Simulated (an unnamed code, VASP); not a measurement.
**HfN in VASP and in the unnamed code**

```
Hf N
1.0
     3.18308    0.00000    0.00000
     0.00000    4.50155    0.00000
     0.00000    0.00000   24.54923
Hf N
7 7
Cartesian
  1.5915 0.0000 7.5876
  0.0000 2.2508 9.0250
  1.5915 0.0000 10.6602
  0.0000 2.2508 12.2746
  1.5915 0.0000 13.8891
  0.0000 2.2508 15.5242
  1.5915 0.0000 16.9617
  1.5915 2.2508 7.5888
  0.0000 0.0000 9.0564
  1.5915 2.2508 10.7039
  0.0000 0.0000 12.2746
  1.5915 2.2508 13.8453
  0.0000 0.0000 15.4929
  1.5915 2.2508 16.9605
```

Alike in both runs: task single point; functional PBEsol; k mesh 11 × 8 × 1; occupations gaussian, width 0.1 eV; no spin polarisation.

```csv
,VASP,unnamed code
version,VASP 6.6.1,unnamed code
potentials or method,"VASP PAW PBE potentials, release 64 (Hf_pv, N), cutoff 520 eV","scalar-relativistic, plane waves, PAW"
valence electrons in the cell,105,217
```

|  | VASP | unnamed code | unnamed code less VASP |
| --- | --- | --- | --- |
| gap on the k mesh at the Fermi level (eV) | none | none | - |
| rms of the force components (eV/Å) | 0.027 | 0.007 | -0.0200 |
| work function, face that differs most (eV) | 3.59 | 3.58 | -0.011 |

VASP's potentials were made for PBE, not for PBEsol. A gap of «none» marks a metal or a gap that the smearing closes. VASP's potentials hold 105 valence electrons a cell and the unnamed code's 217, so a difference there can come from the potentials and not from the codes. The unnamed code's warnings: xc potential rough in thin density.

Spin-orbit coupling is off throughout.

Cost of the runs:

|  | VASP | unnamed code |
| --- | --- | --- |
| wall time | not given | 8.2 min |
| run on | 1 core | 2 threads |
| processor | AMD EPYC 9R45 (Zen 5) | Arm Neoverse V2 |
| launch command | `mpirun -np 1 vasp_std > vasp.out` | `dft run input.yaml --threads 2 --pin off --max-ram 5120MiB --backend cpu --events-out ev --progress --plain --runs-dir out` |

Each run was timed once on a shared host, so it is rough. A time includes anything else that the run computed. The unnamed code was a development build. These times show the scale of the cost.
